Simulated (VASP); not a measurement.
Here is a VASP 6.6.1 calculation.

Contents of POSCAR:

```
V2I
1.0
    4.2161642383      0.0000000000      0.0000000000
   -2.1080821192      3.6513053369      0.0000000000
    0.0000000000      0.0000000000      3.4140655976
V I
2 1
Direct
    0.3333333333      0.6666666667      0.5000000000
    0.6666666667      0.3333333333      0.5000000000
    0.0000000000      0.0000000000      0.0000000000
```

The input INCAR.step1:

```
SYSTEM = V2I
PREC = Accurate
ENCUT = 520
ISMEAR = 0
SIGMA = 0.1
LREAL = .FALSE.
LASPH = .TRUE.
NELM = 60
NBANDS = 24
GGA = PE
ALGO = Normal
EDIFF = 1E-4
LWAVE = .TRUE.
LCHARG = .FALSE.
```

The input INCAR.step2:

```
SYSTEM = V2I
PREC = Accurate
ENCUT = 520
EDIFF = 1E-6
ISMEAR = 0
SIGMA = 0.1
LREAL = .FALSE.
LASPH = .TRUE.
NELM = 60
ALGO = Normal
ISIF = 2
LWAVE = .FALSE.
LCHARG = .FALSE.
METAGGA = R2SCAN
LMIXTAU = .TRUE.
NBANDS = 24
ISTART = 1
```

The input KPOINTS:

```
regular mesh
0
G
  6 6 4
  0 0 0
```

Potentials or basis: VASP PAW PBE potentials, release 64 (V_sv, I).

The run is started by

```sh
$ cat potpaw_PBE.64/V_sv/POTCAR potpaw_PBE.64/I/POTCAR > POTCAR
$ cp INCAR.step1 INCAR
$ mpirun -np 1 vasp_std > vasp.out
$ cp INCAR.step2 INCAR
$ mpirun -np 1 vasp_std > vasp.out
```

Estimate the pressure.

0.3 GPa.

Stress tensor (GPa, compression positive):
```
0.46 0.00 0.00
0.00 0.46 0.00
0.00 0.00 0.12
```

Caveat: the k points lie up to 0.46 Å⁻¹ apart; the PAW data sets were made with another functional, which shifts forces and pressure a little; an odd number of electrons without spin polarisation forces a metal; a magnetic or distorted state may lie lower; the run has no spin polarisation.

Timing: the r2SCAN single point behind this (3 atoms in its input) took 34 s (wall time) on one MPI rank of Intel Xeon 6975P-C (Granite Rapids). The host was shared, so the time is rough.
